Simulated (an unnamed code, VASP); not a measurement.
## One calculation of Al17N15, two programs

The input INCAR:

```
SYSTEM = Al17N15
  PREC = Accurate
  ENCUT = 520
  EDIFF = 1E-6
  ISMEAR = -1
  SIGMA = 0.01
  LREAL = Auto
  LASPH = .TRUE.
  NELM = 120
  ALGO = Normal
  ISIF = 2
  LWAVE = .FALSE.
  LCHARG = .FALSE.
  GGA = PE
  NBANDS = 85
  GGA_COMPAT = .FALSE.
```

KPOINTS

```
Automatic mesh
0
G
  1 1 1
  0 0 0
```

The input POSCAR:

```
Al17N15
1.0
    6.2604124029      0.0000000578      0.0000000000
   -3.1302062515      5.4216761502      0.0000000000
    0.0000000000      0.0000000000     10.0361163407
Al N
17 15
Direct
    0.3376608678      0.1600959651      0.2539468498
    0.1610287913      0.3396126030      0.5015065797
    0.3312269062      0.1728998879      0.7490212593
    0.1698805968      0.3296993357      1.0076345870
    0.3386089117      0.6634257451      0.2588688362
    0.1653107578      0.8569410878      0.5042080554
    0.3249704893      0.6617543351      0.7568801677
    0.1901737841      0.8410817116      0.9887939844
    0.8368440934      0.1625121350      0.2581188259
    0.6507637820      0.3426319003      0.5021671772
    0.8395390206      0.1764698339      0.7566215857
    0.6585492373      0.3095074686      0.9886417982
    0.8640899923      0.6334249679      0.1796165943
    0.6363194993      0.8620819582      0.5325221635
    0.8004581351      0.7128331734      0.3885513989
    0.8308899592      0.6724752321      0.7508265505
    0.6682386742      0.8315885412      1.0035926178
    0.3274113964      0.1799386190      0.4409253224
    0.1723886635      0.3281280397      0.1964171604
    0.3307825712      0.1693659365      0.9355967816
    0.1652796498      0.3356535942      0.6916390853
    0.3199283652      0.6807264617      0.4482398714
    0.2076098898      0.8391157825      0.1720579871
    0.3371508884      0.6573417867      0.9428629353
    0.1677958403      0.8358022649      0.6982661018
    0.8198286669      0.1790254219      0.4475434569
    0.6586691123      0.2911432775      0.1719961257
    0.8416972176      0.1621979217      0.9430175244
    0.6690245856      0.3369988802      0.6974107896
    0.6840496418      0.8173807547      0.2010280108
    0.8377224486      0.6618396654      0.9520356187
    0.6600021451      0.8412332470      0.7132501325
```

Input for the unnamed code:

```yaml
crystal:
  checkpoint: "../q0.relax_smeared.run"
  host: checkpoint
basis:
  ecutwfc: 420
  xc_grid: 2
hamiltonian:
  xc: pbe
kpoints:
  mp_grid: { grid: [1, 1, 1] }
scf:
  occupations: { method: fermi_dirac, width: 0.01 }
  max_iter: 80
output:
  forces: true
  eigenvalues: true
  charged_corrections:
    epsilon: [4.48, 4.48, 4.7]
    static_epsilon: [8.29, 8.29, 9.84]
    defect_position: [0.833333, 0.666667, 0.440383]
checkpoint:
  read: "../q0.relax_smeared.run"
  write: "../q0.s2.run"
  compress: false
  write_wavefunctions: false
  write_every: 100000
```

Alike in both runs: task single point; functional PBE; k mesh 1 × 1 × 1; occupations fermi-dirac, width 0.01 eV; no spin polarisation.

|  | VASP | unnamed code |
| --- | --- | --- |
| version | VASP 6.6.1 | unnamed code |
| potentials or method | VASP PAW PBE potentials, release 64 (Al, N), cutoff 520 eV | plane-wave PAW DFT |
| valence electrons in the cell | 126 | 126 |

|  | VASP | unnamed code | unnamed code less VASP |
| --- | --- | --- | --- |
| rms of the force components (eV/Å) | 0.521 | 0.521 | -0.0005 |

Time and hardware:

|  | unnamed code | VASP |
| --- | --- | --- |
| wall time | 23 s | not given |
| run on | 2 threads | 1 core |
| processor | AMD EPYC 7R13 (Zen 3) | Intel Xeon 8259CL |
| GPUs | 1 NVIDIA H100 GPU | none |
| launch command | not recorded | `mpirun -np 1 vasp_gam > vasp.out` |

Each time is that of a single run on a shared host, so it is rough. A run may also have computed things that aren't shown. The unnamed code was a development build. These times show the scale of the cost.
